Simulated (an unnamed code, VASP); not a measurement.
**GaP in VASP and in the unnamed code**

```
Ga P
1.0
     0.00000    2.72525    2.72525
     2.72525    0.00000    2.72525
     2.72525    2.72525    0.00000
Ga P
1 1
Direct
  0.00000 0.00000 0.00000
  0.25000 0.25000 0.25000
```

Alike in both runs: task relaxation of cell and atoms; functional PBE; k mesh 12 × 12 × 12; occupations gaussian, width 0.02 eV; no spin polarisation.

```csv
,VASP,unnamed code
version,VASP 6.6.1,unnamed code
potentials or method,"VASP PAW PBE potentials, release 64 (Ga_d, P)","scalar-relativistic, plane waves, PAW"
plane-wave cutoff (eV),500,420
valence electrons in the cell,18,18
```

|  | VASP | unnamed code | unnamed code less VASP |
| --- | --- | --- | --- |
| gap on the k mesh at the Fermi level, each at its own relaxed structure (eV) | 1.58 | 1.58 | -0.001 |
| relaxed volume (Å³/atom) | 20.86 | 20.87 | +0.009 |
| relaxed length of the cell vector where the two differ most in proportion (Å) | 3.893 | 3.893 | +0.0005 |

How long it took:

|  | VASP | unnamed code |
| --- | --- | --- |
| wall time | not given | 32 s |
| run on | 1 core | 1 thread |
| processor | Intel Xeon 8259CL | Intel Xeon at 2.3 GHz |
| launch command | `mpirun -np 1 vasp_std > vasp.out` | `dft run input.yaml --threads 1 --pin off --max-ram 3072MiB --backend cpu --events-out ev --progress --plain --runs-dir out` |

Each run was timed once on a host shared with other jobs, which can slow it. The unnamed code's time covers its whole relaxation, of 5 steps. The unnamed code was a development build. These times show the scale of the cost.
